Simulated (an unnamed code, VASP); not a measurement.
**Two plane-wave programs on F**

```
F
1.0
     1.23442   -1.24063    0.00000
     1.23442    1.24063    0.00000
     0.00000    0.00000    2.94688
F
2
Direct
  0.25000 0.75000 0.49883
  0.75000 0.25000 0.50117
```

Alike in both runs: task relaxation of cell and atoms; functional PBE; dispersion D3(BJ); k mesh 10 × 10 × 6; occupations gaussian, width 0.1 eV; no spin polarisation.

|  | VASP | unnamed code |
| --- | --- | --- |
| version | VASP 6.6.1 | unnamed code |
| potentials or method | VASP PAW PBE potentials, release 64 (F) | scalar-relativistic, plane waves, PAW |
| plane-wave cutoff (eV) | 600 | 420 |
| valence electrons in the cell | 14 | 14 |

|  | VASP | unnamed code | unnamed code less VASP |
| --- | --- | --- | --- |
| gap on the k mesh at the Fermi level, each at its own relaxed structure (eV) | none | none | - |
| relaxed volume (Å³/atom) | 8.16 | 16.36 | +8.197 |
| relaxed length of the cell vector where the two differ most in proportion (Å) | 2.469 | 3.491 | +1.0215 |

A gap of «none» marks a metal or a gap that the smearing closes. One of these differences is far larger than is usual between the two programs; its cause wasn't traced.

Noted on VASP's run: the standard files for N, O and F lose accuracy on very short bonds; the volume moved by over 15 %.

How long it took:

- unnamed code: 122 s of wall time on 1 thread of an Arm Neoverse V1, started by `dft run input.yaml --threads 1 --pin off --max-ram 2560MiB --backend cpu --events-out ev --progress --plain --runs-dir out`.

Each run was timed once on a shared host, so it is rough. The unnamed code's time covers its whole relaxation, of 67 steps. The unnamed code was a development build.
